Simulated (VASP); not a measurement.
# C (I4_1/amd) in VASP: notebook

The runs below take C through single point, with PBEsol.

Everything below comes from runs of VASP 6.6.1. Logs are shortened: lines on timing, memory, paths and dates and some standing lists are left out, and cuts for length are marked.

**1. The cell of the first run**

The structure is tetragonal, space group I4_1/amd (No. 141). The conventional cell has a = 2.488 Å, b = 2.488 Å, c = 3.563 Å, α = 90.00°, β = 90.00°, γ = 90.00°. Within 2.0 Å of C (site symmetry -4m2) lie 4 C at 1.53 Å.

**2. Single point, PBEsol (strained cell)**

The input, INCAR:

```
PREC     = Accurate       # precision mode
ENCUT    = 600            # plane-wave cutoff, eV
EDIFF    = 1E-6           # SCF threshold, eV
ISMEAR   = 0              # smearing method
SIGMA    = 0.02           # smearing width, eV
LREAL    = False          # projectors in reciprocal space
LASPH    = True           # aspherical terms in the spheres
NELM     = 120            # most SCF steps
ALGO     = Normal         # electronic algorithm
ISIF     = 2              # what is computed and relaxed
LWAVE    = False          # write WAVECAR
LCHARG   = True           # write CHGCAR
GGA      = PS             # functional
LELF     = True           # ELF
LVHAR    = True         
NBANDS   = 11             # bands
GGA_COMPAT= False
```

The input, KPOINTS:

```
Automatic mesh
0
Gamma
  10 10 10
```

The input, POSCAR:

```
C
1.0
    0.0000000000      1.7590642429      1.7815634267
    1.7590642429      0.0000000000      1.7815634267
    1.7590642429      1.7590642429      0.0000000000
C
2
Direct
    0.0000000000      0.0000000000      0.0000000000
    0.2500000000      0.2500000000      0.2500000000
```

Potentials or basis: VASP PAW PBE potentials, release 64 (C).

The run is started by

```sh
> cat potpaw_PBE.64/C/POTCAR > POTCAR
> mpirun -np 1 vasp_std > vasp.out
```

OUTCAR:

```text
PREC = Accurate
   ENCUT = 600
   EDIFF = 1E-6
   ISMEAR = 0
   LREAL = False
   LASPH = True
   NELM = 120
   ISIF = 2
   GGA = PS

 ion  position               nearest neighbor table
   1  0.000  0.000  0.000-   2 1.53   2 1.53   2 1.53   2 1.53
   2  0.250  0.250  0.250-   1 1.53   1 1.53   1 1.53   1 1.53

  LATTYP: Found a body centered tetragonal cell.
 ALAT       =     2.4876925094
 C/A-ratio  =     1.4323019585

  Lattice vectors:

 A1 = (  -1.7590642429,   0.0000000000,   1.7815634267)
 A2 = (   1.7590642429,   0.0000000000,   1.7815634267)
 A3 = (   0.0000000000,   1.7590642429,  -1.7815634267)

Analysis of symmetry for initial positions (statically):
=====================================================================
 Subroutine PRICEL returns:
 Original cell was already a primitive cell.

 Routine SETGRP: Setting up the symmetry group for a
 body centered tetragonal supercell.

 Subroutine GETGRP returns: Found 16 space group operations
 (whereof  8 operations were pure point group operations)
 out of a pool of 16 trial point group operations.

The static configuration has the point symmetry D_2d.
 The point group associated with its full space group is D_4h.

Analysis of symmetry for dynamics (positions and initial velocities):
=====================================================================
 Subroutine PRICEL returns:
 Original cell was already a primitive cell.

 Routine SETGRP: Setting up the symmetry group for a
 body centered tetragonal supercell.

 Subroutine GETGRP returns: Found 16 space group operations
 (whereof  8 operations were pure point group operations)
 out of a pool of 16 trial point group operations.

The dynamic configuration has the point symmetry D_2d.
 The point group associated with its full space group is D_4h.

 Subroutine INISYM returns: Found 16 space group operations
 (whereof  8 operations are pure point group operations),
 and found     1 'primitive' translations

----------------------------------------------------------------------------------------

                                     Primitive cell

  volume of cell :      11.0254

  direct lattice vectors                    reciprocal lattice vectors
     0.000000000  1.759064243  1.781563427    -0.284242035  0.284242035  0.280652371
     1.759064243  0.000000000  1.781563427     0.284242035 -0.284242035  0.280652371
     1.759064243  1.759064243  0.000000000     0.284242035  0.284242035 -0.280652371

  length of vectors
     2.503652383  2.503652383  2.487692509     0.490257914  0.490257914  0.490257914

  position of ions in fractional coordinates (direct lattice)
     0.000000000  0.000000000  0.000000000
     0.250000000  0.250000000  0.250000000

  ion indices of the primitive-cell ions
   primitive index   ion index
                 1           1
                 2           2

----------------------------------------------------------------------------------------

 KPOINTS: Automatic mesh

Automatic generation of k-mesh.
 Grid dimensions read from file:
 generate k-points for:   10   10   10

 Generating k-lattice:

  Cartesian coordinates                     Fractional coordinates (reciprocal lattice)
    -0.028424203  0.028424203  0.028065237     0.100000000 -0.000000000  0.000000000
     0.028424203 -0.028424203  0.028065237    -0.000000000  0.100000000  0.000000000
     0.028424203  0.028424203 -0.028065237     0.000000000  0.000000000  0.100000000

  Length of vectors
     0.049025791  0.049025791  0.049025791

  Shift w.r.t. Gamma in fractional coordinates (k-lattice)
     0.000000000  0.000000000  0.000000000

 Subroutine IBZKPT returns following result:
 ===========================================

 Found    102 irreducible k-points:

 Following reciprocal coordinates:
            Coordinates               Weight
  0.000000  0.000000  0.000000      1.000000
  0.100000 -0.000000  0.000000      8.000000
  0.200000 -0.000000  0.000000      8.000000
  0.300000  0.000000  0.000000      8.000000
  0.400000 -0.000000  0.000000      8.000000
  0.500000  0.000000  0.000000      4.000000
[... 16 lines left out ...]
  0.300000  0.300000  0.000000      2.000000
  0.400000  0.300000  0.000000      8.000000
 [... further k-points ...]
   k-points           NKPTS =    102   k-points in BZ     NKDIM =    102   number of bands    NBANDS=     11
   number of dos      NEDOS =    301   number of ions     NIONS =      2
   total plane-waves  NPLWV =   8000
   dimension x,y,z NGX =    20 NGY =   20 NGZ =   20
   dimension x,y,z NGXF=    40 NGYF=   40 NGZF=   40
   ions per type =               2
   NGX,Y,Z   is equivalent  to a cutoff of  13.28, 13.28, 13.37 a.u.
   NGXF,Y,Z  is equivalent  to a cutoff of  26.56, 26.56, 26.73 a.u.
 SYSTEM =  unknown system
   PREC   = accura    normal or accurate (medium, high low for compatibility)
   ISTART =      0    job   : 0-new  1-cont  2-samecut
   ICHARG =      2    charge: 1-file 2-atom 10-const
   ISPIN  =      1    spin polarized calculation?
   LNONCOLLINEAR =      F non collinear calculations
   LSORBIT =      F    spin-orbit coupling
   LASPH  =      T    aspherical Exc in radial PAW
   ENCUT  =  600.0 eV  44.10 Ry    6.64 a.u.   5.00  5.00  4.97*2*pi/ulx,y,z
   NELM   =    120;   NELMIN=  2; NELMDL= -5     # of ELM steps
   EDIFF  = 0.1E-05   stopping-criterion for ELM
   LREAL  =      F    real-space projection
   EDIFFG = 0.1E-04   stopping-criterion for IOM
   NSW    =      0    number of steps for IOM
   IBRION =     -1    ionic relax: 0-MD 1-quasi-New 2-CG
   NFREE  =      0    steps in history (QN), initial steepest desc. (CG)
   ISIF   =      2    stress and relaxation
   ISYM   =      2    0-nonsym 1-usesym 2-fastsym
   POTIM  = 0.5000    time-step for ionic-motion
   TEBEG  =    0.0;   TEEND  =   0.0 temperature during run
   PSTRESS=    0.0 pullay stress
   NELECT =       8.0000    total number of electrons
   NUPDOWN=      -1.0000    fix difference up-down
   EMIN   =  10.00;   EMAX   =-10.00  energy-range for DOS
   EFERMI =   0.00;   METHOD = LEGACY
   ISMEAR =     0;   SIGMA  =   0.02  broadening in eV -4-tet -1-fermi 0-gaus
   EFERMI_NEDOS =   21; number of points for ismear=-14 and -15
   IALGO  =     38    algorithm
   IMIX   =      4    mixing-type and parameters
     AMIX     =   0.40;   BMIX     =  1.00
     AMIX_MAG =   1.60;   BMIX_MAG =  1.00
  volume/ion in A,a.u.               =       5.51        37.20
  Fermi-wavevector in a.u.,A,eV,Ry     =   1.471092  2.779961 29.444540  2.164113
  Thomas-Fermi vector in A             =   2.586270
   LORBIT       =      0    0 simple, 1 ext, 2 COOP (PROOUT), +10 PAW based schemes
   GGA     = PS    functional components
   LHFCALC =     F    Hartree Fock is set to
   AEXX    =    0.0000 exact exchange contribution
   IVDW    =     0    specifies the selected vdW correction
   LEPSILON=     F    determine dielectric tensor
   LRPA    =     F    only Hartree local field effects (RPA)
 non-spin polarized calculation
 Gauss-broadening in eV      SIGMA  =   0.02
  energy-cutoff  :      600.00
  volume of cell :       11.03
 maximum number of plane-waves:       376
   NGX =  9   NGY =  9   NGZ =  9

 number of electron       7.9999999 magnetization

 Free energy of the ion-electron system (eV)
  ---------------------------------------------------
  ext. energy  EPLUGINS =         0.00000000
  ---------------------------------------------------
  free energy    TOTEN  =       -19.24425367 eV

  energy without entropy =      -19.24425367  energy(sigma->0) =      -19.24425367

 E-fermi :  10.4547     XC(G=0): -13.5739

 val. band max:       10.1903698691   @ k =   0.0000   0.0000   0.0000
 cond. band min:      14.1195027448   @ k =   0.4000   0.0000   0.4000
 fundamental gap:      3.9291328757
 Fermi energy:        10.4547208981

 k-point     1 :       0.0000    0.0000    0.0000
  band No.  band energies     occupation
      1     -11.7834      2.00000
      2       9.9919      2.00000
      3      10.1904      2.00000
      4      10.1904      2.00000
      5      15.6912      0.00000
      6      15.6912      0.00000
      7      15.8484      0.00000
      8      24.1439      0.00000
      9      29.4554      0.00000
     10      36.5436      0.00000
     11      37.2545      0.00000

 k-point     2 :       0.1000   -0.0000    0.0000
  band No.  band energies     occupation
      1     -11.5006      2.00000
      2       8.3947      2.00000
      3       9.5932      2.00000
      4       9.7304      2.00000
      5      16.3055      0.00000
      6      16.3708      0.00000
      7      16.7672      0.00000
      8      24.3332      0.00000
      9      29.9122      0.00000
     10      33.9473      0.00000
     11      34.4552      0.00000

 k-point     3 :       0.2000   -0.0000    0.0000
  band No.  band energies     occupation
      1     -10.6564      2.00000
      2       5.1151      2.00000
      3       8.6700      2.00000
      4       8.8389      2.00000
      5      17.4875      0.00000
      6      17.4959      0.00000
      7      18.0856      0.00000
      8      24.8463      0.00000
      9      30.6953      0.00000
     10      32.5021      0.00000
     11      32.8231      0.00000

 k-point     4 :       0.3000    0.0000    0.0000
  band No.  band energies     occupation
      1      -9.2693      2.00000
      2       1.6363      2.00000
      3       7.8406      2.00000
      4       8.0432      2.00000
      5      18.2512      0.00000
      6      18.3480      0.00000
      7      18.9051      0.00000
      8      25.4431      0.00000
      9      31.0721      0.00000
     10      32.9190      0.00000
     11      33.0258      0.00000
[... 239 lines left out ...]
 k-point    22 :      -0.2000    0.2000    0.0000
  band No.  band energies     occupation
      1      -8.7861      2.00000
      2       2.9667      2.00000
      3       3.8072      2.00000
      4       8.1988      2.00000
      5      18.6866      0.00000
      6      19.0358      0.00000
      7      20.6169      0.00000
      8      24.0822      0.00000
      9      30.2595      0.00000
     10      31.2967      0.00000
     11      34.5742      0.00000

 k-point    23 :       0.3000    0.3000    0.0000
  band No.  band energies     occupation
      1      -8.4926      2.00000
      2       3.8236      2.00000
      3       5.1745      2.00000
      4       5.1745      2.00000
      5      14.5096      0.00000
      6      18.8416      0.00000
      7      23.4670      0.00000
      8      23.4670      0.00000
      9      31.2498      0.00000
     10      33.0268      0.00000
     11      41.4765      0.00000

 k-point    24 :       0.4000    0.3000    0.0000
  band No.  band energies     occupation
      1      -7.1576      2.00000
      2       1.8711      2.00000
      3       3.9649      2.00000
      4       4.7003      2.00000
      5      15.0773      0.00000
      6      18.2257      0.00000
      7      24.4873      0.00000
      8      24.5548      0.00000
      9      32.1717      0.00000
     10      33.1044      0.00000
     11      41.3185      0.00000

 [... further k-points ...]
[... 5 lines left out ...]
  --------------------------------------------------------------------------------------
  -------------------------------------------------------------------------------------
  Total        0.8764104      0.8764104      0.0365132      0.0000000      0.0000000      0.0000000
  in kB      127.3571705    127.3571705      5.3059877      0.0000000      0.0000000      0.0000000
  external PRESSURE =      86.6734429 kB  Pullay stress =       0.0000000 kB

 VOLUME and BASIS-vectors are now :
 -----------------------------------------------------------------------------
  energy-cutoff  :      600.00
  volume of cell :       11.03
      direct lattice vectors                 reciprocal lattice vectors
     0.000000000  1.759064243  1.781563427    -0.284242035  0.284242035  0.280652371
     1.759064243  0.000000000  1.781563427     0.284242035 -0.284242035  0.280652371
     1.759064243  1.759064243  0.000000000     0.284242035  0.284242035 -0.280652371

 POSITION                                       TOTAL-FORCE (eV/Angst)
 -----------------------------------------------------------------------------------
      0.00000      0.00000      0.00000         0.000000      0.000000      0.000000
      0.87953      0.87953      0.89078        -0.000000     -0.000000      0.000000
 -----------------------------------------------------------------------------------
    total drift:                                0.000000      0.000000      0.000000

  FREE ENERGIE OF THE ION-ELECTRON SYSTEM (eV)
  ---------------------------------------------------
  free  energy   TOTEN  =       -19.2442536696 eV

  energy  without entropy=      -19.2442536696  energy(sigma->0) =      -19.24425367
```

Wall time 18 s (1 thread of Intel Xeon 8259CL, shared host); peak memory 0.12 GiB.

Results:

| Item | Value |
| --- | --- |
| Free energy | -19.2443 eV |
| Pressure | 8.7 GPa |
| Band gap on the k mesh | 3.93 eV (least direct gap 5.50 eV) |

Stress tensor (GPa, compression positive):
```
12.74  0.00  0.00
 0.00 12.74  0.00
 0.00  0.00  0.53
```

Levels at points of the mesh, in eV from the valence-band top:
```csv
k point,band 1,band 2,band 3,band 4,band 5,band 6,band 7,band 8
"(0.00, 0.00, 0.00)",-21.97,-0.20,0.00,0.00,5.50,5.50,5.66,13.95
"(0.50, 0.00, 0.00)",-15.98,-13.85,-3.07,-2.83,8.31,8.50,9.23,15.68
"(0.50, 0.50, 0.00)",-13.18,-13.18,-6.45,-6.45,4.80,4.80,17.11,17.11
"(0.50, 0.00, 0.50)",-12.98,-12.98,-6.64,-6.64,4.49,4.49,17.17,17.17
```

Caveat: the cell differs from its parent crystal (strained cell); the stress differs along the axes, from 1 to 13 GPa; the PAW data sets were made with another functional, which shifts forces and pressure a little. A k mesh can miss the band edges.

**3. Single point, PBEsol**

The input, INCAR:

```
SYSTEM = C
ALGO = Normal ; EDIFF = 1E-6
ENCUT = 600 ; GGA = PS
GGA_COMPAT = .False. ; ISIF = 2
ISMEAR = 0 ; LASPH = .True.
LCHARG = .False. ; LREAL = .False.
LWAVE = .False. ; NBANDS = 11
NELM = 120 ; PREC = Accurate
SIGMA = 0.01
```

The input, KPOINTS:

```
k-points
0
Gamma
  10 10 10
  0 0 0
```

POSCAR is that of step 2.

Potentials or basis: VASP PAW PBE potentials, release 64 (C).

The run is started by

```sh
> cat potpaw_PBE.64/C/POTCAR > POTCAR
> mpirun -np 1 vasp_std > vasp.out
```

Wall time 18 s (1 thread of Intel Xeon 8259CL, shared host); peak memory 0.12 GiB.

Results (log left out):

```
Free energy            : -19.2443 eV
Pressure               : 8.7 GPa
Band gap on the k mesh : 3.93 eV (least direct gap 5.50 eV)
```

Stress tensor (GPa, compression positive):
```
12.74  0.00  0.00
 0.00 12.74  0.00
 0.00  0.00  0.53
```

Levels at points of the mesh, in eV from the valence-band top:
```tsv
k point	band 1	band 2	band 3	band 4	band 5	band 6	band 7	band 8	band 9
(0.00, 0.00, 0.00)	-21.97	-0.20	0.00	0.00	5.50	5.50	5.66	13.95	19.27
(0.50, 0.00, 0.00)	-15.98	-13.85	-3.07	-2.83	8.31	8.50	9.23	15.68	21.99
(0.50, 0.50, 0.00)	-13.18	-13.18	-6.45	-6.45	4.80	4.80	17.11	17.11	23.42
(0.50, 0.00, 0.50)	-12.98	-12.98	-6.64	-6.64	4.49	4.49	17.17	17.17	23.60
```

Caveat: the stress differs along the axes, from 1 to 13 GPa; the PAW data sets were made with another functional, which shifts forces and pressure a little. A k mesh can miss the band edges.
